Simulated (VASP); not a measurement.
Write the native input for VASP 6.6.1 that does the following.

| Quantity | Value |
| --- | --- |
| Task | single point |
| Functional | PBE |
| Potentials or basis | VASP PAW PBE potentials, release 64 (Lu, Pb_d) |
| Cutoff | 520 eV |
| k mesh | 2 × 2 × 1 |
| Occupations | fermi-dirac, width 0.05 eV |
| Spin | no spin polarisation |
| Dipole correction | no |
| Further INCAR settings | ALGO = Normal; EDIFF = 1e-06; NBANDS = 222 |

The structure of Lu8Pb15 (a cell with a defect) lies in POSCAR:

```
Lu8Pb15
1.0
    0.0000000000      7.5116140000      0.0000002800
    7.5116140000      0.0000000000      0.0000002800
    3.7558075000      3.7558075000    -13.2959697200
Lu Pb
8 15
Direct
   -0.0837405558     -0.0879071704      0.0093923162
    0.0970829286      0.0973450561      0.4653421439
   -0.0819022404      0.3908700559      0.0049888115
    0.0800934019      0.6012503730      0.4963820112
    0.3912294133     -0.0846745668      0.0084721226
    0.6030740306      0.0801757560      0.4942587363
    0.3867023421      0.3825459784      0.0063909754
    0.5916379301      0.5915975926      0.5248882540
    0.4234279361      0.4239146491      0.3583692155
    0.2687787699      0.2668839708      0.6249089254
    0.2257830230      0.2209655497      0.8536867460
    0.1003452242      0.5823593426      0.1465132091
    0.4234454429      0.8730351050      0.3675391465
    0.2578793769      0.7992948437      0.6374287453
    0.2230168905      0.7186074520      0.8692879502
    0.5891328943      0.0985050478      0.1469119766
    0.8741574335      0.4258219626      0.3677996767
    0.7976852849      0.2563164127      0.6372837389
    0.7204253033      0.2156484338      0.8693111150
    0.5936395464      0.5901179331      0.1322644657
    1.0254149599      1.0281246306      0.2136359840
    0.7962319491      0.7969255417      0.6383359488
    0.7165541362      0.7169251617      0.8727041837
```

These files were run (other wordings do the same):

INCAR

```
PREC = Accurate
ENCUT = 520
EDIFF = 1E-6
ISMEAR = -1
SIGMA = 0.05
LREAL = False
LASPH = True
NELM = 120
ALGO = Normal
ISIF = 2
LWAVE = False
LCHARG = False
GGA = PE
NBANDS = 222
GGA_COMPAT = False
NCORE = 4
```

KPOINTS

```
Automatic mesh
0
Gamma
  2 2 1
```

Potentials or basis: VASP PAW PBE potentials, release 64 (Lu, Pb_d).

Launch:

```bash
$ cat potpaw_PBE.64/Lu/POTCAR potpaw_PBE.64/Pb_d/POTCAR > POTCAR
$ mpirun -np 4 vasp_std > vasp.out
```

Results of the run:

| Item | Value |
| --- | --- |
| Pressure | -0.7 GPa |
| Largest force | 0.046 eV/Å |
| Band gap on the k mesh | zero (bands 205 and 206 overlap by 0.57 eV) |

Caveat: the k points lie up to 0.47 Å⁻¹ apart, too coarse for converged energies and pressures of a metal; spin-orbit coupling is left out, which moves the levels of the heavy elements.

Wall time 5.4 min on 4 MPI ranks on Intel(R) Xeon(R) Platinum 8375C CPU @ 2.90GHz (Ice Lake) (shared host), peak memory 0.34 GiB a rank.
